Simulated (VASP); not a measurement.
# AlN in VASP: further runs

The runs below take AlN through single point, with PBE+D3(BJ).

Program: VASP 6.6.1. These are calculated values, not measurements. Logs are shortened: lines on timing, memory, paths and dates and some standing lists are left out, and cuts for length are marked.

## (1) The cell of the first run

The cell holds a slab with vacuum, 4 atoms: a = 3.121 Å, b = 3.121 Å, c = 17.500 Å, α = 90.00°, β = 90.00°, γ = 120.00°.

## (2) Single point, PBE+D3(BJ) (layers slid over each other)

The input, INCAR:

```
  ALGO = Normal
  DIPOL = 0.5 0.5 0.365
  EDIFF = 1E-6
  ENCUT = 520
  GGA = PE
  GGA_COMPAT = F
  IDIPOL = 3
  ISIF = 2
  ISMEAR = 0
  IVDW = 12
  LASPH = T
  LCHARG = T
  LDIPOL = T
  LELF = T
  LREAL = F
  LVACPOTAV = T
  LVHAR = T
  LWAVE = F
  NBANDS = 16
  NELM = 120
  NELMDL = -8
  PREC = Accurate
  SIGMA = 0.05
```

The input, KPOINTS:

```
k-points
0
Gamma
  9 9 1
```

The input, POSCAR:

```
AlN
1.0
    3.1210849907      0.0000000000      0.0000000000
   -1.5605424954      2.7029388893      0.0000000000
    0.0000000000      0.0000000000     17.5000000000
Al N
2 2
Direct
    0.3333333333      0.6666666667      0.2571428571
    1.0000000000      0.0000000000      0.4725714286
    0.6666666667      0.3333333333      0.2571428571
    0.6666666667      0.3333333333      0.4725714286
```

Potentials or basis: VASP PAW PBE potentials, release 64 (Al, N).

Started as:

```
$ cat potpaw_PBE.64/Al/POTCAR potpaw_PBE.64/N/POTCAR > POTCAR
$ mpirun -np 1 vasp_std > vasp.out
```

OUTCAR:

```text
EDIFF = 1E-6
   ENCUT = 520
   GGA = PE
   ISIF = 2
   ISMEAR = 0
   IVDW = 12
   LASPH = T
   LREAL = F
   NELM = 120
   NELMDL = -8
   PREC = Accurate
 IVDW          = 12

 ion  position               nearest neighbor table
   1  0.333  0.667  0.257-   3 1.80   3 1.80   3 1.80
   2  0.000  0.000  0.473-   4 1.80   4 1.80   4 1.80
   3  0.667  0.333  0.257-   1 1.80   1 1.80   1 1.80
   4  0.667  0.333  0.473-   2 1.80   2 1.80   2 1.80

  LATTYP: Found a hexagonal cell.
 ALAT       =     3.1210849907
 C/A-ratio  =     5.6070244970

  Lattice vectors:

 A1 = (   3.1210849907,   0.0000000000,   0.0000000000)
 A2 = (  -1.5605424954,   2.7029388893,   0.0000000000)
 A3 = (   0.0000000000,   0.0000000000,  17.5000000000)

Analysis of symmetry for initial positions (statically):
=====================================================================
 Subroutine PRICEL returns:
 Original cell was already a primitive cell.

 Routine SETGRP: Setting up the symmetry group for a
 hexagonal supercell.

 Subroutine GETGRP returns: Found 12 space group operations
 (whereof  6 operations were pure point group operations)
 out of a pool of 24 trial point group operations.

The static configuration has the point symmetry C_3v.
 The point group associated with its full space group is D_3d.

Analysis of symmetry for dynamics (positions and initial velocities):
=====================================================================
 Subroutine PRICEL returns:
 Original cell was already a primitive cell.

 Routine SETGRP: Setting up the symmetry group for a
 hexagonal supercell.

 Subroutine GETGRP returns: Found 12 space group operations
 (whereof  6 operations were pure point group operations)
 out of a pool of 24 trial point group operations.

The dynamic configuration has the point symmetry C_3v.
 The point group associated with its full space group is D_3d.

 Subroutine INISYM returns: Found 12 space group operations
 (whereof  6 operations are pure point group operations),
 and found     1 'primitive' translations

----------------------------------------------------------------------------------------

                                     Primitive cell

  volume of cell :     147.6318

  direct lattice vectors                    reciprocal lattice vectors
     3.121084991  0.000000000  0.000000000     0.320401400  0.184983834  0.000000000
    -1.560542495  2.702938889  0.000000000     0.000000000  0.369967669  0.000000000
     0.000000000  0.000000000 17.500000000     0.000000000  0.000000000  0.057142857

  length of vectors
     3.121084991  3.121084991 17.500000000     0.369967669  0.369967669  0.057142857

  position of ions in fractional coordinates (direct lattice)
     0.333333333  0.666666667  0.257142857
     0.000000000  0.000000000  0.472571429
     0.666666667  0.333333333  0.257142857
     0.666666667  0.333333333  0.472571429

  ion indices of the primitive-cell ions
   primitive index   ion index
                 1           1
                 2           2
                 3           3
                 4           4

----------------------------------------------------------------------------------------

 KPOINTS: k-points

Automatic generation of k-mesh.
 Grid dimensions read from file:
 generate k-points for:    9    9    1

 Generating k-lattice:

  Cartesian coordinates                     Fractional coordinates (reciprocal lattice)
     0.035600156  0.020553759  0.000000000     0.111111111  0.000000000  0.000000000
     0.000000000  0.041107519  0.000000000     0.000000000  0.111111111  0.000000000
     0.000000000  0.000000000  0.057142857     0.000000000  0.000000000  1.000000000

  Length of vectors
     0.041107519  0.041107519  0.057142857

  Shift w.r.t. Gamma in fractional coordinates (k-lattice)
     0.000000000  0.000000000  0.000000000

 Subroutine IBZKPT returns following result:
 ===========================================

 Found     12 irreducible k-points:

 Following reciprocal coordinates:
            Coordinates               Weight
  0.000000  0.000000  0.000000      1.000000
  0.111111 -0.000000  0.000000      6.000000
  0.222222  0.000000  0.000000      6.000000
  0.333333  0.000000  0.000000      6.000000
  0.444444  0.000000  0.000000      6.000000
  0.111111  0.111111  0.000000      6.000000
  0.222222  0.111111  0.000000     12.000000
  0.333333  0.111111  0.000000     12.000000
  0.444444  0.111111  0.000000      6.000000
  0.222222  0.222222  0.000000      6.000000
  0.333333  0.222222  0.000000     12.000000
  0.333333  0.333333  0.000000      2.000000
   k-points           NKPTS =     12   k-points in BZ     NKDIM =     12   number of bands    NBANDS=     16
   number of dos      NEDOS =    301   number of ions     NIONS =      4
   total plane-waves  NPLWV =  80640
   dimension x,y,z NGX =    24 NGY =   24 NGZ =  140
   dimension x,y,z NGXF=    48 NGYF=   48 NGZF=  280
   ions per type =               2   2
   NGX,Y,Z   is equivalent  to a cutoff of  12.78, 12.78, 13.30 a.u.
   NGXF,Y,Z  is equivalent  to a cutoff of  25.57, 25.57, 26.60 a.u.
 SYSTEM =  unknown system
   PREC   = accura    normal or accurate (medium, high low for compatibility)
   ISTART =      0    job   : 0-new  1-cont  2-samecut
   ICHARG =      2    charge: 1-file 2-atom 10-const
   ISPIN  =      1    spin polarized calculation?
   LNONCOLLINEAR =      F non collinear calculations
   LSORBIT =      F    spin-orbit coupling
   LASPH  =      T    aspherical Exc in radial PAW
   ENCUT  =  520.0 eV  38.22 Ry    6.18 a.u.   5.80  5.80 32.54*2*pi/ulx,y,z
   NELM   =    120;   NELMIN=  2; NELMDL= -8     # of ELM steps
   EDIFF  = 0.1E-05   stopping-criterion for ELM
   LREAL  =      F    real-space projection
   EDIFFG = 0.1E-04   stopping-criterion for IOM
   NSW    =      0    number of steps for IOM
   IBRION =     -1    ionic relax: 0-MD 1-quasi-New 2-CG
   NFREE  =      0    steps in history (QN), initial steepest desc. (CG)
   ISIF   =      2    stress and relaxation
   ISYM   =      2    0-nonsym 1-usesym 2-fastsym
   POTIM  = 0.5000    time-step for ionic-motion
   TEBEG  =    0.0;   TEEND  =   0.0 temperature during run
   PSTRESS=    0.0 pullay stress
   NELECT =      16.0000    total number of electrons
   NUPDOWN=      -1.0000    fix difference up-down
   EMIN   =  10.00;   EMAX   =-10.00  energy-range for DOS
   EFERMI =   0.00;   METHOD = LEGACY
   ISMEAR =     0;   SIGMA  =   0.05  broadening in eV -4-tet -1-fermi 0-gaus
   EFERMI_NEDOS =   21; number of points for ismear=-14 and -15
   IALGO  =     38    algorithm
   IMIX   =      4    mixing-type and parameters
     AMIX     =   0.40;   BMIX     =  1.00
     AMIX_MAG =   1.60;   BMIX_MAG =  1.00
  volume/ion in A,a.u.               =      36.91       249.07
  Fermi-wavevector in a.u.,A,eV,Ry     =   0.780527  1.474983  8.288984  0.609223
  Thomas-Fermi vector in A             =   1.883857
   LORBIT       =      0    0 simple, 1 ext, 2 COOP (PROOUT), +10 PAW based schemes
   GGA     = PE    functional components
   LHFCALC =     F    Hartree Fock is set to
   AEXX    =    0.0000 exact exchange contribution
   IVDW    =    12    specifies the selected vdW correction
   LEPSILON=     F    determine dielectric tensor
   LRPA    =     F    only Hartree local field effects (RPA)
 non-spin polarized calculation
 Gauss-broadening in eV      SIGMA  =   0.05
  energy-cutoff  :      520.00
  volume of cell :      147.63
 maximum number of plane-waves:      4006
 NGX is ok and might be reduce to    24
   NGX = 11   NGY = 11   NGZ = 65

 dipolmoment           0.000000      0.000000      0.000054 electrons x Angstroem

 number of electron      15.9999998 magnetization

 dipolmoment           0.000000      0.000000     -0.000000 electrons x Angstroem

 Free energy of the ion-electron system (eV)
  ---------------------------------------------------
  ext. energy  EPLUGINS =         0.00000000
  ---------------------------------------------------
  free energy    TOTEN  =       -27.71837221 eV

  energy without entropy =      -27.71837221  energy(sigma->0) =      -27.71837221

 E-fermi :  -1.6726     XC(G=0):  -4.2563

 val. band max:       -1.8885356365   @ k =   0.3333   0.3333   0.0000
 cond. band min:       0.4090336733   @ k =   0.0000   0.0000   0.0000
 fundamental gap:      2.2975693098
 Fermi energy:        -1.6726362557

 k-point     1 :       0.0000    0.0000    0.0000
  band No.  band energies     occupation
      1     -15.8569      2.00000
      2     -15.7661      2.00000
      3      -4.8885      2.00000
      4      -3.8925      2.00000
      5      -2.8333      2.00000
      6      -2.8333      2.00000
[... 8 lines left out ...]
     15       6.1068      0.00000
     16       8.1088      0.00000

 k-point     2 :       0.1111   -0.0000    0.0000
  band No.  band energies     occupation
      1     -15.7233      2.00000
      2     -15.6353      2.00000
      3      -4.7137      2.00000
      4      -3.7611      2.00000
      5      -3.4985      2.00000
      6      -3.3968      2.00000
[... 8 lines left out ...]
     15       6.2920      0.00000
     16       8.2566      0.00000

 k-point     3 :       0.2222    0.0000    0.0000
  band No.  band energies     occupation
      1     -15.3558      2.00000
      2     -15.2763      2.00000
      3      -4.8645      2.00000
      4      -4.7169      2.00000
      5      -4.1576      2.00000
      6      -3.2864      2.00000
[... 8 lines left out ...]
     15       6.4977      0.00000
     16       7.3383      0.00000
[... 134 lines left out ...]
 k-point    11 :       0.3333    0.2222    0.0000
  band No.  band energies     occupation
      1     -14.3463      2.00000
      2     -14.2965      2.00000
      3      -6.4858      2.00000
      4      -6.3310      2.00000
      5      -4.9393      2.00000
      6      -4.8333      2.00000
[... 8 lines left out ...]
     15       7.8837      0.00000
     16       8.1387      0.00000

 k-point    12 :       0.3333    0.3333    0.0000
  band No.  band energies     occupation
      1     -14.2442      2.00000
      2     -14.1978      2.00000
      3      -5.9729      2.00000
      4      -5.9729      2.00000
      5      -5.7144      2.00000
      6      -5.7144      2.00000
[... 8 lines left out ...]
     15       8.2013      0.00000
     16       8.2013      0.00000

------------------------ aborting loop because EDIFF is reached ----------------------------------------

 Edisp (eV)   -0.51451

 E8    (eV) :    -0.2069

  FORCE on cell =-STRESS in cart. coord.  units (eV):
  Direction    XX          YY          ZZ          XY          YZ          ZX
  --------------------------------------------------------------------------------------
  -------------------------------------------------------------------------------------
  Total      -0.19452    -0.19452    -0.04841     0.00000     0.00000     0.00000
  in kB      -2.11099    -2.11099    -0.52535     0.00000     0.00000     0.00000
  external pressure =       -1.58 kB  Pullay stress =        0.00 kB

 VOLUME and BASIS-vectors are now :
 -----------------------------------------------------------------------------
  energy-cutoff  :      520.00
  volume of cell :      147.63
      direct lattice vectors                 reciprocal lattice vectors
     3.121084991  0.000000000  0.000000000     0.320401400  0.184983834  0.000000000
    -1.560542495  2.702938889  0.000000000     0.000000000  0.369967669  0.000000000
     0.000000000  0.000000000 17.500000000     0.000000000  0.000000000  0.057142857

 POSITION                                       TOTAL-FORCE (eV/Angst)
 -----------------------------------------------------------------------------------
     -0.00000      1.80196      4.50000         0.000000      0.000000      0.062209
      0.00000      0.00000      8.27000        -0.000000      0.000000     -0.062209
      1.56054      0.90098      4.50000        -0.000000      0.000000     -0.057393
      1.56054      0.90098      8.27000         0.000000      0.000000      0.057393
 -----------------------------------------------------------------------------------
    total drift:                               -0.000000      0.000000     -0.000008

  FREE ENERGIE OF THE ION-ELECTRON SYSTEM (eV)
  ---------------------------------------------------
  free  energy   TOTEN  =       -28.2328866581 eV

  energy  without entropy=      -28.2328866581  energy(sigma->0) =      -28.23288666

 vacuum level on the upper side and lower side of the slab         3.236         3.236
```

Run time: 45 s. Hardware: 1 thread of Intel Xeon 8481C, shared host; peak memory 0.27 GiB.

What came out:

```
Free energy                : -28.2329 eV
Largest force              : 0.062 eV/Å
Band gap on the k mesh     : 2.30 eV (least direct gap 3.22 eV)
Dispersion energy per atom : -0.129 eV
```

Forces in eV/Å, atoms in the order of the input:
```
Al   0.000  0.000  0.062
Al   0.000  0.000 -0.062
N    0.000  0.000 -0.057
N    0.000  0.000  0.057
```

Levels at points of the mesh, in eV from the valence-band top:
```tsv
k point	band 6	band 7	band 8	band 9	band 10	band 11
(0.00, 0.00, 0.00)	-0.94	-0.92	-0.92	2.30	3.68	4.82
```

Caveat: the cell differs from its parent crystal (layers slid over each other).

[end of part 1 of 2]
